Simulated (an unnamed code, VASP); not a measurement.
**One calculation of InSb, two programs**

```
In Sb
1.0
     3.82669    0.00000    0.00000
     0.00000    3.78861    0.00000
     0.00000    0.00000    3.80765
In Sb
1 1
Direct
  0.00000 0.00000 0.00000
  0.50000 0.50000 0.50000
```

Change from the starting cell: strain +0.0050 x Voigt [1, -1, 0, 0, 0, 0], atoms carried along.

Alike in both runs: task single point; functional PBE; dispersion D3(BJ); k mesh 12 × 12 × 12; occupations gaussian, width 0.15 eV; no spin polarisation.

|  | VASP | unnamed code |
| --- | --- | --- |
| version | VASP 6.6.1 | unnamed code |
| potentials or method | VASP PAW PBE potentials, release 64 (In_d, Sb) | scalar-relativistic, plane waves, PAW |
| plane-wave cutoff (eV) | 520 | 420 |
| valence electrons in the cell | 18 | 28 |

The unnamed code gave:

| Property | Result |
| --- | --- |
| gap on the k mesh at the Fermi level (eV) | none |
| pressure (GPa) | -2.5 |
| traceless stress, the component that is largest in VASP (GPa) | -0.06 |

Which values does VASP return?

gap on the k mesh at the Fermi level (eV): none; pressure (GPa): -2.6; traceless stress, the component that is largest in VASP (GPa): -0.06.

A gap of «none» marks a metal or a gap that the smearing closes. VASP's potentials hold 18 valence electrons a cell and the unnamed code's 28, so a difference there can come from the potentials and not from the codes.

Spin-orbit coupling is off throughout.

Cost of the runs:

|  | VASP | unnamed code |
| --- | --- | --- |
| wall time | not given | 23 s |
| run on | 1 core | 1 thread |
| processor | Intel Xeon Platinum 8259CL (Skylake/Cascade Lake) | Intel Xeon at 2.7 GHz |
| launch command | `mpirun -np 1 vasp_std > vasp.out` | `dft run input.yaml --threads 1 --pin off --max-ram 2560MiB --backend cpu --events-out ev --progress --plain --runs-dir out` |

Each run was timed once on a shared host, so it is rough. A time includes anything else that the run computed. The unnamed code was a development build.
